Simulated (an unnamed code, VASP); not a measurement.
**Two plane-wave programs on Al3BP2**

INCAR

```
PREC = Accurate
ENCUT = 910
EDIFF = 1E-7
ISMEAR = 0
SIGMA = 0.1
LREAL = False
LASPH = True
NELM = 120
ALGO = Normal
ISIF = 3
LWAVE = False
LCHARG = False
GGA = PE
IBRION = 2
NSW = 90
EDIFFG = -0.04
GGA_COMPAT = False
NELMIN = 4
```

File KPOINTS:

```
Automatic mesh
0
Gamma
  6 6 4
```

POSCAR

```
Al3BP2
1.0
    4.0490983100      0.0000000000      0.0000000000
   -2.0245491500      3.5066220000      0.0000000000
    0.0000000000      0.0000000000      6.3560938600
Al B P
3 1 2
Direct
    0.5000000000      0.0000000000      0.0000000000
    0.0000000000      0.5000000000      0.0000000000
    0.5000000000      0.5000000000      0.0000000000
    0.0000000000      0.0000000000      0.5000000000
    0.3333333300      0.6666666700      0.5000000000
    0.6666666700      0.3333333300      0.5000000000
```

Input for the unnamed code:

```yaml
crystal:
  lattice:
    - [4.04909831, 0.0, 0.0]
    - [-2.02454915, 3.506622, 0.0]
    - [0.0, 0.0, 6.35609386]
  atoms:
    - { symbol: Al, position: [0.5, 0.0, 0.0] }
    - { symbol: Al, position: [0.0, 0.5, 0.0] }
    - { symbol: Al, position: [0.5, 0.5, 0.0] }
    - { symbol: B, position: [0.0, 0.0, 0.5] }
    - { symbol: P, position: [0.33333333, 0.66666667, 0.5] }
    - { symbol: P, position: [0.66666667, 0.33333333, 0.5] }
basis:
  ecutwfc: 420
kpoints:
  mp_grid: { grid: [6, 6, 4] }
hamiltonian:
  xc: pbe
scf:
  occupations: { method: gaussian, width: 0.1 }
  lower_state_search: "off"
output:
  forces: true
  stress: true
  eigenvalues: true
relax:
  adjacent_minimum: "off"
  f_tol: 0.04
  max_steps: 70
  cell: { stress_tol: 0.4 }
```

Alike in both runs: task relaxation of cell and atoms; functional PBE; k mesh 6 × 6 × 4; occupations gaussian, width 0.1 eV; no spin polarisation.

|  | VASP | unnamed code |
| --- | --- | --- |
| version | VASP 6.6.1 | unnamed code |
| potentials or method | VASP PAW PBE potentials, release 64 (Al, B_h, P), cutoff 910 eV | scalar-relativistic, plane waves, PAW |
| valence electrons in the cell | 22 | 22 |

|  | VASP | unnamed code | unnamed code less VASP |
| --- | --- | --- | --- |
| gap on the k mesh at the Fermi level, each at its own relaxed structure (eV) | none | none | - |
| relaxed volume (Å³/atom) | 18.05 | 17.93 | -0.127 |
| relaxed cell length with the largest relative difference (Å) | 3.485 | 3.643 | +0.1577 |

A gap of «none» marks a metal or a gap that the smearing closes.

Noted on VASP's run: the volume moved by over 15 %.

Cost of the runs:

|  | unnamed code | VASP |
| --- | --- | --- |
| wall time | 74 s | not given |
| run on | 1 thread | 1 core |
| processor | Intel Xeon at 2.7 GHz | Intel Xeon 6975P-C (Granite Rapids) |
| launch command | `dft run input.yaml --threads 1 --pin off --max-ram 2560MiB --backend cpu --events-out ev --progress --plain --runs-dir out` | `mpirun -np 1 vasp_std > vasp.out` |

Each time is that of a single run on a shared host, so it is rough. The unnamed code's time covers its whole relaxation, of 20 steps. The unnamed code was a development build.
